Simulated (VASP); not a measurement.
Crystal: Mo.

```
Mo
1.0
    -1.56500    1.56500    1.56500
     1.56500   -1.56500    1.56500
     1.56500    1.56500   -1.56500
Mo
1
Direct
  0.00000 0.00000 0.00000
```

```yaml
Program: VASP 6.6.1
Task: relaxation of cell and atoms
Functional: LDA
Potentials_or_basis: VASP PAW LDA potentials, release 64 (Mo_sv)
Cutoff: 500 eV
k_mesh: 18 × 18 × 18
Occupations: gaussian, width 0.1 eV
Spin: no spin polarisation
```

At the start: pressure -3.9 GPa; volume 15.33 Å³/atom.

Q: Where does the relaxation end?

A: Over 4 steps the energy falls by 2.6 meV/atom and the volume is 15.12 Å³/atom (-1.4 %); space group Im-3m (No. 229, to 0.1 Å) before and after.

The path:
| step | energy change (eV) | largest force (eV/Å) | pressure (GPa) | volume (Å³) |
| --- | --- | --- | --- | --- |
| 1 | 0.0000 | 0.0000 | -3.93 | 15.33 |
| 2 | 0.0217 | 0.0000 | 13.23 | 14.51 |
| 3 | -0.0026 | 0.0000 | -0.07 | 15.13 |
| 4 | -0.0026 | 0.0000 | 0.01 | 15.12 |

Final structure:
```
Mo
1.0
    -1.55782    1.55782    1.55782
     1.55782   -1.55782    1.55782
     1.55782    1.55782   -1.55782
Mo
1
Direct
  0.00000 0.00000 0.00000
```

Time and hardware: the LDA cell relaxation behind this took 43 s of wall time on one MPI rank of Intel Xeon 8481C. Launch command: `mpirun -np 1 vasp_std > vasp.out`. The host was shared with other jobs, which can slow a run.
